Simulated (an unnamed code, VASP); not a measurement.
La2SbAs3 in VASP and in the unnamed code

```
La Sb As
1.0
     4.70899    0.00000    0.00000
    -2.35450    4.07811    0.00000
     0.00000    0.00000    8.20587
La Sb As
2 1 3
Direct
  0.66667 0.33333 0.26432
  0.66667 0.33333 0.73568
  0.00000 0.00000 0.00000
  0.00000 0.00000 0.50000
  0.33333 0.66667 0.00000
  0.33333 0.66667 0.50000
```

Change from the starting cell: species swapped into the Ce2CoSi3 type (P-6m2, No. 187).

Alike in both runs: functional PBE; k mesh 12 × 12 × 6; occupations gaussian, width 0.1 eV; no spin polarisation.

The unnamed code relaxed the structure, and its values are those at the end. VASP's run is a single point on that final structure, the one shown.

|  | VASP | unnamed code |
| --- | --- | --- |
| version | VASP 6.6.1 | unnamed code |
| potentials or method | VASP PAW PBE potentials, release 64 (La, Sb, As) | scalar-relativistic, plane waves, PAW |
| plane-wave cutoff (eV) | 520 | 420 |
| valence electrons in the cell | 42 | 82 |

```csv
,VASP,unnamed code,unnamed code less VASP
gap on the k mesh at the Fermi level (eV),none,none,-
pressure (GPa),0.0,0.0,-0.04
```

A gap of «none» marks a metal or a gap that the smearing closes. VASP's potentials hold 42 valence electrons a cell and the unnamed code's 82, so a difference there can come from the potentials and not from the codes.

Neither program's run includes spin-orbit coupling.

Cost of the runs:

- unnamed code: 5.3 min of wall time on 1 thread of an Intel Xeon Platinum 8375C (Ice Lake), started by `dft run input.yaml --threads 1 --pin off --max-ram 2560MiB --backend cpu --events-out ev --progress --plain --runs-dir out`.

Each run was timed once on a host shared with other jobs, which can slow it. The unnamed code's time covers its whole relaxation, of 4 steps. The unnamed code was a development build. These times show the scale of the cost.
